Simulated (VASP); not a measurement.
# Te2Mo in VASP: single point with PBEsol+D3(BJ)

Aim: the single point of Te2Mo with PBEsol+D3(BJ).

Program: VASP 6.6.1. These are calculated values, not measurements. Logs are shortened: lines on timing, memory, paths and dates and some standing lists are left out, and cuts for length are marked.

## (1) The cell of the first run

The cell holds a slab with vacuum, 3 atoms: a = 3.400 Å, b = 3.400 Å, c = 21.820 Å, α = 90.00°, β = 90.00°, γ = 120.00°.

## (2) Single point, PBEsol+D3(BJ)

Input file INCAR:

```
SYSTEM = Te2Mo
ALGO = Normal ; DIPOL = 0.5 0.5 0.425
EDIFF = 1E-6 ; ENCUT = 400
GGA = PS ; GGA_COMPAT = .False.
IDIPOL = 3 ; ISIF = 2
ISMEAR = 0 ; IVDW = 12
LASPH = .True. ; LCHARG = .True.
LDIPOL = .True. ; LELF = .True.
LREAL = .False. ; LVACPOTAV = .True.
LVHAR = .True. ; LWAVE = .False.
NBANDS = 20 ; NELM = 120
NELMDL = -8 ; PREC = Accurate
SIGMA = 0.04
```

Input file KPOINTS:

```
k-points
0
Gamma
  12 12 1
  0 0 0
```

Input file POSCAR:

```
Te2Mo
1.0
    3.3997255689      0.0000000000      0.0000000000
   -1.6998627844      2.9442487085      0.0000000000
    0.0000000000      0.0000000000     21.8200000000
Te Mo
2 1
Direct
    0.6666666667      0.3333333333      0.3410784456
    0.6666666667      0.3333333333      0.5090718893
    0.3333333333      0.6666666667      0.4250530389
```

Potentials or basis: VASP PAW PBE potentials, release 64 (Te, Mo_sv).

Run with:

```
> cat potpaw_PBE.64/Te/POTCAR potpaw_PBE.64/Mo_sv/POTCAR > POTCAR
> mpirun -np 1 vasp_std > vasp.out
```

OUTCAR:

```text
SYSTEM = Te2Mo
   EDIFF = 1E-6
   ENCUT = 400
   GGA = PS
   ISIF = 2
   ISMEAR = 0
   IVDW = 12
   LASPH = .True.
   LREAL = .False.
   NELM = 120
   NELMDL = -8
   PREC = Accurate
 IVDW          = 12

 ion  position               nearest neighbor table
   1  0.667  0.333  0.341-   3 2.69   3 2.69   3 2.69   2 3.67
   2  0.667  0.333  0.509-   3 2.69   3 2.69   3 2.69   1 3.67
   3  0.333  0.667  0.425-   1 2.69   1 2.69   1 2.69   2 2.69   2 2.69   2 2.69

  LATTYP: Found a hexagonal cell.
 ALAT       =     3.3997255689
 C/A-ratio  =     6.4181651012

  Lattice vectors:

 A1 = (   3.3997255689,   0.0000000000,   0.0000000000)
 A2 = (  -1.6998627844,   2.9442487085,   0.0000000000)
 A3 = (   0.0000000000,   0.0000000000,  21.8200000000)

Analysis of symmetry for initial positions (statically):
=====================================================================
 Subroutine PRICEL returns:
 Original cell was already a primitive cell.

 Routine SETGRP: Setting up the symmetry group for a
 hexagonal supercell.

 Subroutine GETGRP returns: Found  6 space group operations
 (whereof  6 operations were pure point group operations)
 out of a pool of 24 trial point group operations.

The static configuration has the point symmetry C_3v.

Analysis of symmetry for dynamics (positions and initial velocities):
=====================================================================
 Subroutine PRICEL returns:
 Original cell was already a primitive cell.

 Routine SETGRP: Setting up the symmetry group for a
 hexagonal supercell.

 Subroutine GETGRP returns: Found  6 space group operations
 (whereof  6 operations were pure point group operations)
 out of a pool of 24 trial point group operations.

The dynamic configuration has the point symmetry C_3v.

 Subroutine INISYM returns: Found  6 space group operations
 (whereof  6 operations are pure point group operations),
 and found     1 'primitive' translations

----------------------------------------------------------------------------------------

                                     Primitive cell

  volume of cell :     218.4103

  direct lattice vectors                    reciprocal lattice vectors
     3.399725569  0.000000000  0.000000000     0.294141389  0.169822610  0.000000000
    -1.699862784  2.944248708  0.000000000     0.000000000  0.339645220  0.000000000
     0.000000000  0.000000000 21.820000000     0.000000000  0.000000000  0.045829514

  length of vectors
     3.399725569  3.399725569 21.820000000     0.339645220  0.339645220  0.045829514

  position of ions in fractional coordinates (direct lattice)
     0.666666667  0.333333333  0.341078446
     0.666666667  0.333333333  0.509071889
     0.333333333  0.666666667  0.425053039

  ion indices of the primitive-cell ions
   primitive index   ion index
                 1           1
                 2           2
                 3           3

----------------------------------------------------------------------------------------

 KPOINTS: k-points

Automatic generation of k-mesh.
 Grid dimensions read from file:
 generate k-points for:   12   12    1

 Generating k-lattice:

  Cartesian coordinates                     Fractional coordinates (reciprocal lattice)
     0.024511782  0.014151884  0.000000000     0.083333333 -0.000000000  0.000000000
     0.000000000  0.028303768  0.000000000     0.000000000  0.083333333  0.000000000
     0.000000000  0.000000000  0.045829514     0.000000000  0.000000000  1.000000000

  Length of vectors
     0.028303768  0.028303768  0.045829514

  Shift w.r.t. Gamma in fractional coordinates (k-lattice)
     0.000000000  0.000000000  0.000000000

 Subroutine IBZKPT returns following result:
 ===========================================

 Found     19 irreducible k-points:

 Following reciprocal coordinates:
            Coordinates               Weight
  0.000000  0.000000  0.000000      1.000000
  0.083333  0.000000  0.000000      6.000000
  0.166667  0.000000  0.000000      6.000000
  0.250000  0.000000  0.000000      6.000000
  0.333333  0.000000  0.000000      6.000000
  0.416667  0.000000  0.000000      6.000000
[... 11 lines left out ...]
  0.333333  0.250000  0.000000     12.000000
  0.333333  0.333333  0.000000      2.000000
   k-points           NKPTS =     19   k-points in BZ     NKDIM =     19   number of bands    NBANDS=     20
   number of dos      NEDOS =    301   number of ions     NIONS =      3
   total plane-waves  NPLWV =  82944
   dimension x,y,z NGX =    24 NGY =   24 NGZ =  144
   dimension x,y,z NGXF=    48 NGYF=   48 NGZF=  288
   ions per type =               2   1
   NGX,Y,Z   is equivalent  to a cutoff of  11.74, 11.74, 10.97 a.u.
   NGXF,Y,Z  is equivalent  to a cutoff of  23.47, 23.47, 21.94 a.u.
 SYSTEM =  Te2Mo
   PREC   = accura    normal or accurate (medium, high low for compatibility)
   ISTART =      0    job   : 0-new  1-cont  2-samecut
   ICHARG =      2    charge: 1-file 2-atom 10-const
   ISPIN  =      1    spin polarized calculation?
   LNONCOLLINEAR =      F non collinear calculations
   LSORBIT =      F    spin-orbit coupling
   LASPH  =      T    aspherical Exc in radial PAW
   ENCUT  =  400.0 eV  29.40 Ry    5.42 a.u.   5.54  5.54 35.58*2*pi/ulx,y,z
   NELM   =    120;   NELMIN=  2; NELMDL= -8     # of ELM steps
   EDIFF  = 0.1E-05   stopping-criterion for ELM
   LREAL  =      F    real-space projection
   EDIFFG = 0.1E-04   stopping-criterion for IOM
   NSW    =      0    number of steps for IOM
   IBRION =     -1    ionic relax: 0-MD 1-quasi-New 2-CG
   NFREE  =      0    steps in history (QN), initial steepest desc. (CG)
   ISIF   =      2    stress and relaxation
   ISYM   =      2    0-nonsym 1-usesym 2-fastsym
   POTIM  = 0.5000    time-step for ionic-motion
   TEBEG  =    0.0;   TEEND  =   0.0 temperature during run
   PSTRESS=    0.0 pullay stress
   NELECT =      26.0000    total number of electrons
   NUPDOWN=      -1.0000    fix difference up-down
   EMIN   =  10.00;   EMAX   =-10.00  energy-range for DOS
   EFERMI =   0.00;   METHOD = LEGACY
   ISMEAR =     0;   SIGMA  =   0.04  broadening in eV -4-tet -1-fermi 0-gaus
   EFERMI_NEDOS =   21; number of points for ismear=-14 and -15
   IALGO  =     38    algorithm
   IMIX   =      4    mixing-type and parameters
     AMIX     =   0.40;   BMIX     =  1.00
     AMIX_MAG =   1.60;   BMIX_MAG =  1.00
  volume/ion in A,a.u.               =      72.80       491.30
  Fermi-wavevector in a.u.,A,eV,Ry     =   0.805332  1.521857  8.824188  0.648560
  Thomas-Fermi vector in A             =   1.913557
   LORBIT       =      0    0 simple, 1 ext, 2 COOP (PROOUT), +10 PAW based schemes
   GGA     = PS    functional components
   LHFCALC =     F    Hartree Fock is set to
   AEXX    =    0.0000 exact exchange contribution
   IVDW    =    12    specifies the selected vdW correction
   LEPSILON=     F    determine dielectric tensor
   LRPA    =     F    only Hartree local field effects (RPA)
 non-spin polarized calculation
 Gauss-broadening in eV      SIGMA  =   0.04
  energy-cutoff  :      400.00
  volume of cell :      218.41
 maximum number of plane-waves:      4025
 NGX is ok and might be reduce to    24
   NGX = 11   NGY = 11   NGZ = 71

 dipolmoment           0.000000      0.000000      0.000037 electrons x Angstroem

 number of electron      25.9999994 magnetization

 dipolmoment           0.000000      0.000000     -0.000074 electrons x Angstroem

 Free energy of the ion-electron system (eV)
  ---------------------------------------------------
  ext. energy  EPLUGINS =         0.00000000
  ---------------------------------------------------
  free energy    TOTEN  =       -19.55839598 eV

  energy without entropy =      -19.55839598  energy(sigma->0) =      -19.55839598

 E-fermi :  -0.1712     XC(G=0):  -4.0133

 val. band max:       -0.4396513752   @ k =   0.5000   0.0000   0.0000
 cond. band min:       0.7340749302   @ k =   0.2500   0.1667   0.0000
 fundamental gap:      1.1737263055
 Fermi energy:        -0.1711779269

 k-point     1 :       0.0000    0.0000    0.0000
  band No.  band energies     occupation
      1     -60.9403      2.00000
      2     -35.2182      2.00000
      3     -34.9754      2.00000
      4     -34.9754      2.00000
      5     -13.5795      2.00000
      6     -12.6516      2.00000
[... 12 lines left out ...]
     19       3.9940      0.00000
     20       4.6574      0.00000

 k-point     2 :       0.0833    0.0000    0.0000
  band No.  band energies     occupation
      1     -60.9392      2.00000
      2     -35.2155      2.00000
      3     -34.9883      2.00000
      4     -34.9784      2.00000
      5     -13.4678      2.00000
      6     -12.5714      2.00000
[... 12 lines left out ...]
     19       4.1232      0.00000
     20       4.7895      0.00000

 k-point     3 :       0.1667    0.0000    0.0000
  band No.  band energies     occupation
      1     -60.9363      2.00000
      2     -35.2077      2.00000
      3     -35.0232      2.00000
      4     -34.9865      2.00000
      5     -13.1412      2.00000
      6     -12.3370      2.00000
[... 12 lines left out ...]
     19       4.4969      0.00000
     20       5.1311      0.00000

 k-point     4 :       0.2500    0.0000    0.0000
  band No.  band energies     occupation
      1     -60.9323      2.00000
      2     -35.1970      2.00000
      3     -35.0706      2.00000
      4     -34.9975      2.00000
      5     -12.6291      2.00000
      6     -11.9714      2.00000
[... 314 lines left out ...]
 k-point    18 :       0.3333    0.2500    0.0000
  band No.  band energies     occupation
      1     -60.9229      2.00000
      2     -35.1718      2.00000
      3     -35.1317      2.00000
      4     -35.0739      2.00000
      5     -10.8526      2.00000
      6     -10.7368      2.00000
[... 12 lines left out ...]
     19       5.6410      0.00000
     20       6.6451      0.00000

 k-point    19 :       0.3333    0.3333    0.0000
  band No.  band energies     occupation
      1     -60.9223      2.00000
      2     -35.1705      2.00000
      3     -35.1177      2.00000
      4     -35.0961      2.00000
      5     -10.7205      2.00000
      6     -10.6424      2.00000
[... 12 lines left out ...]
     19       4.8612      0.00000
     20       6.8131      0.00000

------------------------ aborting loop because EDIFF is reached ----------------------------------------

 Edisp (eV)   -1.10751

 E8    (eV) :    -0.7832

  FORCE on cell =-STRESS in cart. coord.  units (eV):
  Direction    XX          YY          ZZ          XY          YZ          ZX
  --------------------------------------------------------------------------------------
  -------------------------------------------------------------------------------------
  Total       0.98648     0.98648     0.05404     0.00000     0.00000    -0.00000
  in kB       7.23647     7.23647     0.39642     0.00000     0.00000    -0.00000
  external pressure =        4.96 kB  Pullay stress =        0.00 kB

 VOLUME and BASIS-vectors are now :
 -----------------------------------------------------------------------------
  energy-cutoff  :      400.00
  volume of cell :      218.41
      direct lattice vectors                 reciprocal lattice vectors
     3.399725569  0.000000000  0.000000000     0.294141389  0.169822610  0.000000000
    -1.699862784  2.944248708  0.000000000     0.000000000  0.339645220  0.000000000
     0.000000000  0.000000000 21.820000000     0.000000000  0.000000000  0.045829514

 POSITION                                       TOTAL-FORCE (eV/Angst)
 -----------------------------------------------------------------------------------
      1.69986      0.98142      7.44233        -0.000000      0.000000     -0.051422
      1.69986      0.98142     11.10795        -0.000000      0.000000      0.040235
     -0.00000      1.96283      9.27466         0.000000     -0.000000      0.011187
 -----------------------------------------------------------------------------------
    total drift:                                0.000000     -0.000000     -0.000254

  FREE ENERGIE OF THE ION-ELECTRON SYSTEM (eV)
  ---------------------------------------------------
  free  energy   TOTEN  =       -20.6659041428 eV

  energy  without entropy=      -20.6659041428  energy(sigma->0) =      -20.66590414

 vacuum level on the upper side and lower side of the slab         4.365         4.367
```

Run time: 2.5 min. Hardware: 1 thread of Intel Xeon 8481C, shared host; peak memory 0.29 GiB.

Results:

```yaml
Free_energy: -20.6659 eV
Largest_force: 0.051 eV/Å
Band_gap_on_the_k_mesh: 1.17 eV (least direct gap 1.45 eV)
Dispersion_energy_per_atom: -0.369 eV
```

Forces on the atoms (eV/Å):
```
Te   0.000  0.000 -0.051
Te   0.000  0.000  0.040
Mo   0.000  0.000  0.011
```

Caveat: the PAW data sets were made with another functional, which shifts forces and pressure a little; spin-orbit coupling is left out, which moves the levels of the heavy elements.
